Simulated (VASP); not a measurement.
# TiTe2 (P-3m1) in VASP: a series of runs, part 2 of 2

VASP 6.6.1. Earlier steps stand in the parts before.

## 4. Single point, PBE+D3(BJ)

Contents of INCAR:

```
SYSTEM = TiTe2
PREC     = Accurate       ! precision mode
ENCUT    = 500            ! plane-wave cutoff, eV
EDIFF    = 1E-6           ! SCF threshold, eV
ISMEAR   = -1             ! smearing method
SIGMA    = 0.02           ! smearing width, eV
LREAL    = .False.        ! projectors in reciprocal space
LASPH    = .True.         ! aspherical terms in the spheres
NELM     = 120            ! most SCF steps
ALGO     = Normal         ! electronic algorithm
ISIF     = 2              ! what is computed and relaxed
LWAVE    = .False.        ! write WAVECAR
LCHARG   = .False.        ! write CHGCAR
GGA      = PE             ! functional
IVDW     = 12             ! dispersion correction
NBANDS   = 19             ! bands
GGA_COMPAT= .False.
```

Contents of KPOINTS:

```
regular mesh
0
Gamma
  6 6 4
  0 0 0
```

Contents of POSCAR:

```
TiTe2
1.0
    3.7908320878      0.0000000000      0.0000000000
   -1.8954160439      3.2829568895      0.0000000000
    0.0000000000      0.0000000000      6.5541626300
Ti Te
1 2
Direct
    0.0000000000      0.0000000000      0.0000000000
    0.3333333333      0.6666666667      0.2578174199
    0.6666666667      0.3333333333      0.7421825801
```

Potentials or basis: VASP PAW PBE potentials, release 64 (Ti_sv, Te).

Launch:

```sh
cat potpaw_PBE.64/Ti_sv/POTCAR potpaw_PBE.64/Te/POTCAR > POTCAR
mpirun -np 1 vasp_std > vasp.out
```

OUTCAR:

```text
SYSTEM = TiTe2
   PREC = Accurate
   ENCUT = 500
   EDIFF = 1E-6
   ISMEAR = -1
   LREAL = .False.
   LASPH = .True.
   NELM = 120
   ISIF = 2
   GGA = PE
   IVDW = 12
 IVDW          = 12

 ion  position               nearest neighbor table
   1  0.000  0.000  0.000-   2 2.77   3 2.77   2 2.77   3 2.77   3 2.77   2 2.77
   2  0.333  0.667  0.258-   1 2.77   1 2.77   1 2.77
   3  0.667  0.333  0.742-   1 2.77   1 2.77   1 2.77

  LATTYP: Found a hexagonal cell.
 ALAT       =     3.7908320878
 C/A-ratio  =     1.7289509211

  Lattice vectors:

 A1 = (   3.7908320878,   0.0000000000,   0.0000000000)
 A2 = (  -1.8954160439,   3.2829568895,   0.0000000000)
 A3 = (   0.0000000000,   0.0000000000,   6.5541626300)

Analysis of symmetry for initial positions (statically):
=====================================================================
 Subroutine PRICEL returns:
 Original cell was already a primitive cell.

 Routine SETGRP: Setting up the symmetry group for a
 hexagonal supercell.

 Subroutine GETGRP returns: Found 12 space group operations
 (whereof 12 operations were pure point group operations)
[... 163 lines left out ...]

 E-fermi :   6.6314     XC(G=0):  -9.7671

 val. band max:        6.5999721339   @ k =   0.5000   0.0000   0.2500
 cond. band min:       6.6698874349   @ k =   0.5000   0.0000   0.0000
 fundamental gap:      0.0699153010
 Fermi energy:         6.6314393941

 k-point     1 :       0.0000    0.0000    0.0000
  band No.  band energies     occupation
      1     -50.8500      2.00000
      2     -27.1072      2.00000
      3     -27.1072      2.00000
      4     -27.0728      2.00000
      5      -5.7172      2.00000
      6      -4.2736      2.00000
[... 505 lines left out ...]
      6      -3.7279      2.00000
[... 11 lines left out ...]
     18      12.3030      0.00000
     19      12.3030      0.00000

------------------------ aborting loop because EDIFF is reached ----------------------------------------

 Edisp (eV)   -1.45105

 E8    (eV) :    -0.6732

  FORCE on cell =-STRESS in cart. coord.  units (eV):
  Direction    XX          YY          ZZ          XY          YZ          ZX
  --------------------------------------------------------------------------------------
  -------------------------------------------------------------------------------------
  Total      -1.20262    -1.20262    -0.87371     0.00000     0.00000     0.00000
  in kB     -23.62235   -23.62235   -17.16176     0.00000     0.00000     0.00000
  external pressure =      -21.47 kB  Pullay stress =        0.00 kB

 VOLUME and BASIS-vectors are now :
 -----------------------------------------------------------------------------
  energy-cutoff  :      500.00
  volume of cell :       81.57
      direct lattice vectors                 reciprocal lattice vectors
     3.790832088  0.000000000  0.000000000     0.263794327  0.152301726  0.000000000
    -1.895416044  3.282956889  0.000000000     0.000000000  0.304603452  0.000000000
     0.000000000  0.000000000  6.554162630     0.000000000  0.000000000  0.152574792

 POSITION                                       TOTAL-FORCE (eV/Angst)
 -----------------------------------------------------------------------------------
      0.00000      0.00000      0.00000        -0.000000      0.000000      0.000000
     -0.00000      2.18864      1.68978        -0.000000     -0.000000      0.134529
      1.89542      1.09432      4.86439         0.000000      0.000000     -0.134529
 -----------------------------------------------------------------------------------
    total drift:                               -0.000000     -0.000000      0.000000

  FREE ENERGIE OF THE ION-ELECTRON SYSTEM (eV)
  ---------------------------------------------------
  free  energy   TOTEN  =       -17.6586478982 eV

  energy  without entropy=      -17.6567719951  energy(sigma->0) =      -17.65770995
```

OSZICAR:

```text
N       E                     dE             d eps       ncg     rms          rms(c)
DAV:   1     0.174579776190E+03    0.17458E+03   -0.10529E+04   912   0.113E+03
DAV:   2    -0.299258262752E+01   -0.17757E+03   -0.17326E+03   977   0.291E+02
DAV:   3    -0.180114478289E+02   -0.15019E+02   -0.14755E+02  1455   0.803E+01
DAV:   4    -0.184591844041E+02   -0.44774E+00   -0.44624E+00  1194   0.131E+01
DAV:   5    -0.184746223059E+02   -0.15438E-01   -0.15432E-01  1290   0.230E+00    0.120E+01
DAV:   6    -0.186525832012E+02   -0.17796E+00   -0.38730E+01   993   0.378E+01    0.151E+01
DAV:   7    -0.164862115760E+02    0.21664E+01   -0.35306E+01  1143   0.329E+01    0.560E+00
DAV:   8    -0.162099163247E+02    0.27630E+00   -0.13959E+00  1093   0.825E+00    0.171E+00
DAV:   9    -0.162317822570E+02   -0.21866E-01   -0.30221E-01  1182   0.349E+00    0.162E+00
DAV:  10    -0.162089743890E+02    0.22808E-01   -0.25088E-01  1078   0.352E+00    0.739E-01
DAV:  11    -0.162077686605E+02    0.12057E-02   -0.19532E-02  1047   0.110E+00    0.351E-01
DAV:  12    -0.162076280917E+02    0.14057E-03   -0.18803E-03  1045   0.329E-01    0.234E-01
DAV:  13    -0.162075964139E+02    0.31678E-04   -0.14570E-04  1062   0.966E-02    0.281E-02
DAV:  14    -0.162075972609E+02   -0.84696E-06   -0.59484E-06  1100   0.188E-02
   1 F= -.17658648E+02 E0= -.17657710E+02  d E =-.187590E-02
```

Wall time 31 s (1 thread of Intel Xeon 8481C, shared host); peak memory 0.21 GiB.

What came out:

* Free energy: -17.6586 eV
* Pressure: -2.1 GPa
* Largest force: 0.135 eV/Å
* Band gap on the k mesh: zero (bands 12 and 13 overlap by 0.62 eV)
* Dispersion energy per atom: -0.484 eV

Forces on the atoms (eV/Å):
```
Ti   0.000  0.000  0.000
Te   0.000  0.000  0.135
Te   0.000  0.000 -0.135
```

Levels at points of the mesh, in eV from the Fermi level:
```csv
k point,band 9,band 10,band 11,band 12,band 13,band 14,band 15,band 16
"(0.00, 0.00, 0.00)",-1.73,0.38,0.38,0.38,0.47,1.01,1.01,3.11
"(0.50, 0.00, 0.00)",-2.64,-2.39,-1.80,-1.13,0.04,1.12,1.44,2.44
"(0.00, 0.00, 0.50)",-1.67,-1.67,0.37,0.37,0.74,0.74,1.02,3.48
"(0.50, 0.00, 0.50)",-2.39,-2.03,-1.04,-0.69,-0.24,1.12,1.42,2.67
```

Caveat: spin-orbit coupling is left out, which moves the levels of the heavy elements.

## 5. Single point, PBE

Contents of INCAR:

```
PREC = Accurate
ENCUT = 500
EDIFF = 1E-6
ISMEAR = -1
SIGMA = 0.02
LREAL = False
LASPH = True
NELM = 120
ALGO = Normal
ISIF = 2
LWAVE = False
LCHARG = True
GGA = PE
LELF = True
LVHAR = True
NBANDS = 19
GGA_COMPAT = False
```

Contents of KPOINTS:

```
regular mesh
0
Gamma
  3 3 3
```

POSCAR is that of step 4.

Launch:

```sh
cat potpaw_PBE.64/Ti_sv/POTCAR potpaw_PBE.64/Te/POTCAR > POTCAR
mpirun -np 1 vasp_std > vasp.out
```

Run time: 12 s. Hardware: 1 thread of Intel Xeon 8481C, shared host; peak memory 0.19 GiB.

It converged, with:

```yaml
Free_energy: -16.0080 eV
Pressure: 1.0 GPa
Largest_force: 0.095 eV/Å
Band_gap_on_the_k_mesh: zero (bands 12 and 13 overlap by 0.49 eV)
```

Forces on the atoms (eV/Å):
```
Ti   0.000  0.000  0.000
Te   0.000  0.000  0.095
Te   0.000  0.000 -0.095
```

Stress tensor (GPa, compression positive):
```
0.46 0.00 0.00
0.00 0.46 0.00
0.00 0.00 2.04
```

Levels at points of the mesh, in eV from the Fermi level:
```
           k point  band 9  band 10  band 11  band 12  band 13  band 14  band 15  band 16
(0.00, 0.00, 0.00)   -1.82     0.29     0.34     0.34     0.34     0.85     0.85     3.02
```

Caveat: the k points lie up to 0.64 Å⁻¹ apart; spin-orbit coupling is left out, which moves the levels of the heavy elements; this functional lacks dispersion, which binds layers or chains, so the pressure and a relaxed spacing across them are unreliable.

## 6. Overview

| level | k mesh | smearing | gap on the mesh (eV) | pressure (GPa) | largest force (eV/Å) |
| --- | --- | --- | --- | --- | --- |
| PBE | 6 × 6 × 4 | methfessel-paxton 0.2 eV | none | 0.8 | 0.12 |
| PBE | 6 × 6 × 4 | fermi-dirac 0.02 eV | none | 0.7 | 0.13 |
| PBE+D3(BJ) | 6 × 6 × 4 | fermi-dirac 0.02 eV | none | -2.1 | 0.13 |
| PBE | 3 × 3 × 3 | fermi-dirac 0.02 eV | none | 1.0 | 0.09 |

Alike in all rows: task single point; potentials or basis VASP PAW PBE potentials, release 64 (Ti_sv, Te); no spin polarisation; cell as given; cutoff (eV) 500.

Caveats: some runs use coarse meshes; spin-orbit coupling is left out, which moves the levels of the heavy elements; this functional lacks dispersion, which binds layers or chains, so the pressure and a relaxed spacing across them are unreliable (at least some runs).

Total energies depend on the potentials used, so only differences within one code and one set of settings carry meaning.

The gap in the log of VASP goes by the Fermi energy; the results here count the filled bands.